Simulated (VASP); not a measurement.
# Si (Fd-3m) in VASP: single point with revPBE

Aim: the single point of Si with revPBE.

Everything below comes from runs of VASP 6.6.1. Logs are shortened: lines on timing, memory, paths and dates and some standing lists are left out, and cuts for length are marked.

**1. The cell of the first run**

Symmetry: Fd-3m, No. 227, cubic system. Conventional cell: a = 5.402 Å, b = 5.402 Å, c = 5.402 Å, α = 90.00°, β = 90.00°, γ = 90.00°. Within 3.1 Å of Si (site symmetry -43m) lie 4 Si at 2.34 Å.

**2. Single point, revPBE**

The input, INCAR:

```
SYSTEM = Si
ALGO = Normal
EDIFF = 1E-6
ENCUT = 500
GGA = RE
GGA_COMPAT = .FALSE.
ISIF = 2
ISMEAR = 0
LASPH = .TRUE.
LCHARG = .TRUE.
LELF = .TRUE.
LREAL = .FALSE.
LVHAR = .TRUE.
LWAVE = .FALSE.
NBANDS = 11
NELM = 120
PREC = Accurate
SIGMA = 0.02
```

The input, KPOINTS:

```
k-points
0
G
  12 12 12
  0 0 0
```

The input, POSCAR:

```
Si
1.0
    0.0000000000      2.7009711426      2.7009711426
    2.7009711426      0.0000000000      2.7009711426
    2.7009711426      2.7009711426      0.0000000000
Si
2
Direct
    0.7500000000      0.7500000000      0.7500000000
    0.5000000000      0.5000000000      0.5000000000
```

Potentials or basis: VASP PAW PBE potentials, release 64 (Si).

On the command line:

```sh
$ cat potpaw_PBE.64/Si/POTCAR > POTCAR
$ mpirun -np 1 vasp_std > vasp.out
```

OUTCAR:

```text
SYSTEM = Si
   EDIFF = 1E-6
   ENCUT = 500
   GGA = RE
   ISIF = 2
   ISMEAR = 0
   LASPH = .TRUE.
   LREAL = .FALSE.
   NELM = 120
   PREC = Accurate

 ion  position               nearest neighbor table
   1  0.750  0.750  0.750-   2 2.34   2 2.34   2 2.34   2 2.34
   2  0.500  0.500  0.500-   1 2.34   1 2.34   1 2.34   1 2.34

  LATTYP: Found a face centered cubic cell.
 ALAT       =     5.4019422852

  Lattice vectors:

 A1 = (   0.0000000000,   2.7009711426,   2.7009711426)
 A2 = (   2.7009711426,   0.0000000000,   2.7009711426)
 A3 = (   2.7009711426,   2.7009711426,   0.0000000000)

Analysis of symmetry for initial positions (statically):
=====================================================================
 Subroutine PRICEL returns:
 Original cell was already a primitive cell.

 Routine SETGRP: Setting up the symmetry group for a
 face centered cubic supercell.

 Subroutine GETGRP returns: Found 48 space group operations
 (whereof 24 operations were pure point group operations)
 out of a pool of 48 trial point group operations.

The static configuration has the point symmetry T_d .
 The point group associated with its full space group is O_h .

Analysis of symmetry for dynamics (positions and initial velocities):
=====================================================================
 Subroutine PRICEL returns:
 Original cell was already a primitive cell.

 Routine SETGRP: Setting up the symmetry group for a
 face centered cubic supercell.

 Subroutine GETGRP returns: Found 48 space group operations
 (whereof 24 operations were pure point group operations)
 out of a pool of 48 trial point group operations.

The dynamic configuration has the point symmetry T_d .
 The point group associated with its full space group is O_h .

 Subroutine INISYM returns: Found 48 space group operations
 (whereof 24 operations are pure point group operations),
 and found     1 'primitive' translations

----------------------------------------------------------------------------------------

                                     Primitive cell

  volume of cell :      39.4085

  direct lattice vectors                    reciprocal lattice vectors
     0.000000000  2.700971143  2.700971143    -0.185118601  0.185118601  0.185118601
     2.700971143  0.000000000  2.700971143     0.185118601 -0.185118601  0.185118601
     2.700971143  2.700971143  0.000000000     0.185118601  0.185118601 -0.185118601

  length of vectors
     3.819750021  3.819750021  3.819750021     0.320634823  0.320634823  0.320634823

  position of ions in fractional coordinates (direct lattice)
     0.750000000  0.750000000  0.750000000
     0.500000000  0.500000000  0.500000000

  ion indices of the primitive-cell ions
   primitive index   ion index
                 1           1
                 2           2

----------------------------------------------------------------------------------------

 KPOINTS: k-points

Automatic generation of k-mesh.
 Grid dimensions read from file:
 generate k-points for:   12   12   12

 Generating k-lattice:

  Cartesian coordinates                     Fractional coordinates (reciprocal lattice)
    -0.015426550  0.015426550  0.015426550     0.083333333  0.000000000  0.000000000
     0.015426550 -0.015426550  0.015426550     0.000000000  0.083333333  0.000000000
     0.015426550  0.015426550 -0.015426550     0.000000000  0.000000000  0.083333333

  Length of vectors
     0.026719569  0.026719569  0.026719569

  Shift w.r.t. Gamma in fractional coordinates (k-lattice)
     0.000000000  0.000000000  0.000000000

 Subroutine IBZKPT returns following result:
 ===========================================

 Found     72 irreducible k-points:

 Following reciprocal coordinates:
            Coordinates               Weight
  0.000000  0.000000  0.000000      1.000000
  0.083333  0.000000  0.000000      8.000000
  0.166667  0.000000  0.000000      8.000000
  0.250000  0.000000  0.000000      8.000000
  0.333333  0.000000  0.000000      8.000000
  0.416667  0.000000  0.000000      8.000000
[... 16 lines left out ...]
  0.500000  0.166667  0.000000     24.000000
 -0.416667  0.166667  0.000000     24.000000
 [... further k-points ...]
   k-points           NKPTS =     72   k-points in BZ     NKDIM =     72   number of bands    NBANDS=     11
   number of dos      NEDOS =    301   number of ions     NIONS =      2
   total plane-waves  NPLWV =  21952
   dimension x,y,z NGX =    28 NGY =   28 NGZ =   28
   dimension x,y,z NGXF=    56 NGYF=   56 NGZF=   56
   ions per type =               2
   NGX,Y,Z   is equivalent  to a cutoff of  12.19, 12.19, 12.19 a.u.
   NGXF,Y,Z  is equivalent  to a cutoff of  24.37, 24.37, 24.37 a.u.
 SYSTEM =  Si
   PREC   = accura    normal or accurate (medium, high low for compatibility)
   ISTART =      0    job   : 0-new  1-cont  2-samecut
   ICHARG =      2    charge: 1-file 2-atom 10-const
   ISPIN  =      1    spin polarized calculation?
   LNONCOLLINEAR =      F non collinear calculations
   LSORBIT =      F    spin-orbit coupling
   LASPH  =      T    aspherical Exc in radial PAW
   ENCUT  =  500.0 eV  36.75 Ry    6.06 a.u.   6.96  6.96  6.96*2*pi/ulx,y,z
   NELM   =    120;   NELMIN=  2; NELMDL= -5     # of ELM steps
   EDIFF  = 0.1E-05   stopping-criterion for ELM
   LREAL  =      F    real-space projection
   EDIFFG = 0.1E-04   stopping-criterion for IOM
   NSW    =      0    number of steps for IOM
   IBRION =     -1    ionic relax: 0-MD 1-quasi-New 2-CG
   NFREE  =      0    steps in history (QN), initial steepest desc. (CG)
   ISIF   =      2    stress and relaxation
   ISYM   =      2    0-nonsym 1-usesym 2-fastsym
   POTIM  = 0.5000    time-step for ionic-motion
   TEBEG  =    0.0;   TEEND  =   0.0 temperature during run
   PSTRESS=    0.0 pullay stress
   NELECT =       8.0000    total number of electrons
   NUPDOWN=      -1.0000    fix difference up-down
   EMIN   =  10.00;   EMAX   =-10.00  energy-range for DOS
   EFERMI =   0.00;   METHOD = LEGACY
   ISMEAR =     0;   SIGMA  =   0.02  broadening in eV -4-tet -1-fermi 0-gaus
   EFERMI_NEDOS =   21; number of points for ismear=-14 and -15
   IALGO  =     38    algorithm
   IMIX   =      4    mixing-type and parameters
     AMIX     =   0.40;   BMIX     =  1.00
     AMIX_MAG =   1.60;   BMIX_MAG =  1.00
  volume/ion in A,a.u.               =      19.70       132.97
  Fermi-wavevector in a.u.,A,eV,Ry     =   0.962147  1.818195 12.595285  0.925727
  Thomas-Fermi vector in A             =   2.091581
   LORBIT       =      0    0 simple, 1 ext, 2 COOP (PROOUT), +10 PAW based schemes
   GGA     = RE    functional components
   LHFCALC =     F    Hartree Fock is set to
   AEXX    =    0.0000 exact exchange contribution
   IVDW    =     0    specifies the selected vdW correction
   LEPSILON=     F    determine dielectric tensor
   LRPA    =     F    only Hartree local field effects (RPA)
 non-spin polarized calculation
 Gauss-broadening in eV      SIGMA  =   0.02
  energy-cutoff  :      500.00
  volume of cell :       39.41
 maximum number of plane-waves:      1018
   NGX = 13   NGY = 13   NGZ = 13

 number of electron       8.0000001 magnetization

 Free energy of the ion-electron system (eV)
  ---------------------------------------------------
  ext. energy  EPLUGINS =         0.00000000
  ---------------------------------------------------
  free energy    TOTEN  =       -10.40438737 eV

  energy without entropy =      -10.40438737  energy(sigma->0) =      -10.40438737

 E-fermi :   6.1216     XC(G=0):  -9.4101

 val. band max:        6.0412216136   @ k =   0.0000   0.0000   0.0000
 cond. band min:       6.6220556740   @ k =   0.4167   0.4167   0.0000
 fundamental gap:      0.5808340605
 Fermi energy:         6.1216137791

 k-point     1 :       0.0000    0.0000    0.0000
  band No.  band energies     occupation
      1      -6.0099      2.00000
      2       6.0412      2.00000
      3       6.0412      2.00000
      4       6.0412      2.00000
      5       8.6158      0.00000
      6       8.6158      0.00000
      7       8.6158      0.00000
      8       9.6940      0.00000
      9      13.7260      0.00000
     10      13.7260      0.00000
     11      14.2072      0.00000

 k-point     2 :       0.0833    0.0000    0.0000
  band No.  band energies     occupation
      1      -5.9177      2.00000
      2       5.1899      2.00000
      3       5.8955      2.00000
      4       5.8955      2.00000
      5       8.7009      0.00000
      6       8.8306      0.00000
      7       8.8306      0.00000
      8      10.3134      0.00000
      9      13.4618      0.00000
     10      13.4618      0.00000
     11      14.5907      0.00000

 k-point     3 :       0.1667    0.0000    0.0000
  band No.  band energies     occupation
      1      -5.6438      2.00000
      2       3.6621      2.00000
      3       5.5853      2.00000
      4       5.5853      2.00000
      5       8.4828      0.00000
      6       9.2713      0.00000
      7       9.2713      0.00000
      8      11.7116      0.00000
      9      13.1015      0.00000
     10      13.1015      0.00000
     11      15.3163      0.00000

 k-point     4 :       0.2500    0.0000    0.0000
  band No.  band energies     occupation
      1      -5.1991      2.00000
      2       2.1023      2.00000
      3       5.2731      2.00000
      4       5.2731      2.00000
      5       8.1732      0.00000
      6       9.5627      0.00000
      7       9.5627      0.00000
      8      13.1704      0.00000
      9      13.2239      0.00000
     10      13.2239      0.00000
     11      15.1899      0.00000

 k-point     5 :       0.3333    0.0000    0.0000
  band No.  band energies     occupation
      1      -4.6133      2.00000
      2       0.6792      2.00000
      3       5.0306      2.00000
      4       5.0306      2.00000
      5       7.9125      0.00000
      6       9.5525      0.00000
      7       9.5525      0.00000
      8      14.0334      0.00000
      9      14.0334      0.00000
     10      14.0534      0.00000
     11      15.3786      0.00000
[... 211 lines left out ...]
 k-point    21 :       0.3333    0.1667    0.0000
  band No.  band energies     occupation
      1      -4.6925      2.00000
      2       1.5996      2.00000
      3       4.0374      2.00000
      4       4.2722      2.00000
      5       8.0305      0.00000
      6      10.1767      0.00000
      7      10.6070      0.00000
      8      11.1504      0.00000
      9      15.1129      0.00000
     10      15.3766      0.00000
     11      16.6183      0.00000

 k-point    22 :       0.4167    0.1667    0.0000
  band No.  band energies     occupation
      1      -4.0751      2.00000
      2       0.3464      2.00000
      3       3.5953      2.00000
      4       4.1881      2.00000
      5       8.0788      0.00000
      6      10.3770      0.00000
      7      10.9569      0.00000
      8      11.1392      0.00000
      9      16.0571      0.00000
     10      16.2496      0.00000
     11      17.1097      0.00000

 k-point    23 :       0.5000    0.1667    0.0000
  band No.  band energies     occupation
      1      -3.4805      2.00000
      2      -0.6038      2.00000
      3       3.2467      2.00000
      4       4.2434      2.00000
      5       8.1146      0.00000
      6      10.2293      0.00000
      7      10.6759      0.00000
      8      12.5298      0.00000
      9      15.5828      0.00000
     10      16.5461      0.00000
     11      17.9634      0.00000

 k-point    24 :      -0.4167    0.1667    0.0000
  band No.  band energies     occupation
      1      -3.3633      2.00000
      2      -0.7671      2.00000
      3       3.0287      2.00000
      4       4.4304      2.00000
      5       8.2669      0.00000
      6      10.1780      0.00000
      7      10.4468      0.00000
      8      14.1086      0.00000
      9      14.7210      0.00000
     10      14.8508      0.00000
     11      17.3461      0.00000

 [... further k-points ...]

------------------------ aborting loop because EDIFF is reached ----------------------------------------

  FORCE on cell =-STRESS in cart. coord.  units (eV):
  Direction    XX          YY          ZZ          XY          YZ          ZX
  --------------------------------------------------------------------------------------
  -------------------------------------------------------------------------------------
  Total        1.1408259      1.1408259      1.1408259     -0.0000000      0.0000000     -0.0000000
  in kB       46.3810017     46.3810017     46.3810017     -0.0000000      0.0000000     -0.0000000
  external PRESSURE =      46.3810017 kB  Pullay stress =       0.0000000 kB

 VOLUME and BASIS-vectors are now :
 -----------------------------------------------------------------------------
  energy-cutoff  :      500.00
  volume of cell :       39.41
      direct lattice vectors                 reciprocal lattice vectors
     0.000000000  2.700971143  2.700971143    -0.185118601  0.185118601  0.185118601
     2.700971143  0.000000000  2.700971143     0.185118601 -0.185118601  0.185118601
     2.700971143  2.700971143  0.000000000     0.185118601  0.185118601 -0.185118601

 POSITION                                       TOTAL-FORCE (eV/Angst)
 -----------------------------------------------------------------------------------
      4.05146      4.05146      4.05146         0.000000      0.000000     -0.000000
      2.70097      2.70097      2.70097        -0.000000     -0.000000      0.000000
 -----------------------------------------------------------------------------------
    total drift:                                0.000000      0.000000     -0.000000

  FREE ENERGIE OF THE ION-ELECTRON SYSTEM (eV)
  ---------------------------------------------------
  free  energy   TOTEN  =       -10.4043873694 eV

  energy  without entropy=      -10.4043873694  energy(sigma->0) =      -10.40438737
```

Wall time 23 s (1 thread of Intel Xeon 8481C, shared host); peak memory 0.16 GiB.

Results:

```yaml
Free_energy: -10.4044 eV
Pressure: 4.6 GPa
Band_gap_on_the_k_mesh: 0.58 eV (least direct gap 2.57 eV)
```

Levels at points of the mesh, in eV from the valence-band top:
| k point | band 2 | band 3 | band 4 | band 5 | band 6 | band 7 |
| --- | --- | --- | --- | --- | --- | --- |
| (0.00, 0.00, 0.00) | 0.00 | 0.00 | 0.00 | 2.57 | 2.57 | 2.57 |
| (0.50, 0.00, 0.00) | -7.02 | -1.21 | -1.21 | 1.65 | 3.33 | 3.33 |
| (0.50, 0.50, 0.00) | -7.85 | -2.89 | -2.89 | 0.72 | 0.72 | 10.29 |

Caveat: the cell stands under pressure; the PAW data sets were made with another functional, which shifts forces and pressure a little.
